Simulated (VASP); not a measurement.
Here is a VASP 6.6.1 calculation.

File INCAR:

```
SYSTEM = Cr2O3
  ALGO = Normal
  EDIFF = 1E-8
  ENCUT = 520
  GGA = PE
  ISIF = 2
  ISMEAR = -1
  ISPIN = 2
  LASPH = .TRUE.
  LCHARG = .FALSE.
  LEFG = .TRUE.
  LMAXMIX = 4
  LORBIT = 11
  LREAL = .FALSE.
  LWAVE = .FALSE.
  MAGMOM = 3 3 3 3 0 0 0 0 0 0
  NBANDS = 57
  NELM = 150
  PREC = Accurate
  SIGMA = 0.02
```

Contents of KPOINTS:

```
k-points
0
G
  6 6 6
  0 0 0
```

Contents of POSCAR:

```
Cr2O3
1.0
    2.4785000000      1.4309626422      4.5307666667
   -2.4785000000      1.4309626422      4.5307666667
    0.0000000000     -2.8619252844      4.5307666667
Cr O
4 6
Direct
    0.3474800000      0.3474800000      0.3474800000
    0.1525200000      0.1525200000      0.1525200000
    0.6525200000      0.6525200000      0.6525200000
    0.8474800000      0.8474800000      0.8474800000
    0.5558000000      0.9442000000      0.2500000000
    0.2500000000      0.5558000000      0.9442000000
    0.9442000000      0.2500000000      0.5558000000
    0.4442000000      0.0558000000      0.7500000000
    0.7500000000      0.4442000000      0.0558000000
    0.0558000000      0.7500000000      0.4442000000
```

Potentials or basis: VASP PAW PBE potentials, release 64 (Cr_pv, O).

Launch:

```console
$ cat potpaw_PBE.64/Cr_pv/POTCAR potpaw_PBE.64/O/POTCAR > POTCAR
$ mpirun -np 1 vasp_std > vasp.out
```

(1) What does it give for the site moments?

(2) What does it give for the pressure?

(3) What does it give for the net moment?

(4) Predict the largest force.

## Answers

(1) Cr +2.87; O -0.00 μB.

(2) 8.1 GPa.

(3) 12.00 μB per cell.

(4) 0.650 eV/Å.

Caveat: the cell stands under pressure; without QUAD_EFG the Cq values of the log hold for a quadrupole moment of 1 mb, not for the nuclei; the run started ferromagnetic, and an antiferromagnetic order may lie lower in energy.

The VASP run behind this (10 atoms in its input) needed 14 min of wall time on one MPI rank of virtual AMD Turin. The host was shared with other jobs.
